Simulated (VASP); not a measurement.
Si: single point with PBEsol

Si:

```xyz
16
Lattice="0.0000 5.4442 5.4442 5.4442 0.0000 5.4442 5.4442 5.4442 0.0000" Properties=species:S:1:pos:R:3 pbc="T T T"
Si    1.3319    1.3184    1.5399
Si    0.0704    0.0414    0.0175
Si    4.0771    4.1143    1.3272
Si    2.6755    2.6937    0.0908
Si    4.1295    1.2959    4.0482
Si    2.7281   -0.1101    2.7633
Si    6.7992    4.0102    4.1311
Si    5.4082    2.7301    2.6549
Si    1.4333    4.1135    4.1007
Si   -0.0230    2.7313    2.8326
Si    3.9631    6.8023    4.0672
Si    2.6431    5.5162    2.6317
Si    4.1670    4.0929    6.7744
Si    2.8385    2.7426    5.3852
Si    6.7646    6.8875    6.6990
Si    5.4359    5.4622    5.3789
```

* Program: VASP 6.6.1
* Task: single point
* Functional: PBEsol
* Potentials or basis: VASP PAW PBE potentials, release 64 (Si)
* Cutoff: 520 eV
* k mesh: 2 × 2 × 2
* Occupations: fermi-dirac, width 0.026 eV
* Spin: no spin polarisation

* Pressure: -0.1 GPa
* Largest force: 0.651 eV/Å
* Band gap on the k mesh: 0.52 eV

Forces in eV/Å, atoms in the order of the input:
```
Si   0.227  0.302 -0.531
Si  -0.104 -0.343  0.162
Si  -0.133  0.381 -0.017
Si  -0.053 -0.359  0.172
Si  -0.051  0.210 -0.156
Si   0.270  0.061 -0.056
Si  -0.286 -0.053 -0.357
Si   0.145  0.025  0.513
Si  -0.228  0.069 -0.160
Si   0.002  0.217 -0.167
Si   0.295  0.070  0.300
Si   0.154 -0.417 -0.056
Si  -0.199 -0.183  0.452
Si  -0.286 -0.206  0.185
Si   0.315  0.008 -0.144
Si  -0.069  0.219 -0.140
```

Stress tensor (GPa, compression positive):
```
-0.08 -0.24  0.28
-0.24 -0.02  0.03
 0.28  0.03 -0.14
```

Levels at points of the mesh, in eV from the valence-band top:
| k point | band 30 | band 31 | band 32 | band 33 | band 34 | band 35 |
| --- | --- | --- | --- | --- | --- | --- |
| (0.00, 0.00, 0.00) | -0.09 | -0.05 | 0.00 | 0.52 | 0.54 | 0.55 |
| (0.50, 0.00, 0.00) | -0.82 | -0.77 | -0.69 | 1.25 | 1.28 | 1.32 |
| (0.00, 0.50, 0.00) | -0.79 | -0.76 | -0.70 | 1.20 | 1.29 | 1.34 |
| (0.00, 0.00, 0.50) | -0.83 | -0.75 | -0.74 | 1.22 | 1.24 | 1.30 |
| (0.50, 0.50, 0.50) | -0.82 | -0.76 | -0.69 | 1.28 | 1.30 | 1.34 |
| (0.50, 0.50, 0.00) | -1.34 | -1.32 | -1.32 | 0.98 | 0.98 | 2.25 |
| (0.00, 0.50, 0.50) | -1.36 | -1.32 | -1.31 | 0.99 | 1.01 | 2.26 |
| (0.50, 0.00, 0.50) | -1.33 | -1.33 | -1.30 | 0.98 | 1.01 | 2.24 |

Wall time 110 s on 1 thread of Intel(R) Xeon(R) 6975P-C (Granite Rapids), on a shared host, peak memory 0.46 GiB.

Caveat: the k points lie up to 0.50 Å⁻¹ apart; the PAW data sets were made with another functional, which shifts forces and pressure a little. A k mesh can miss the band edges.
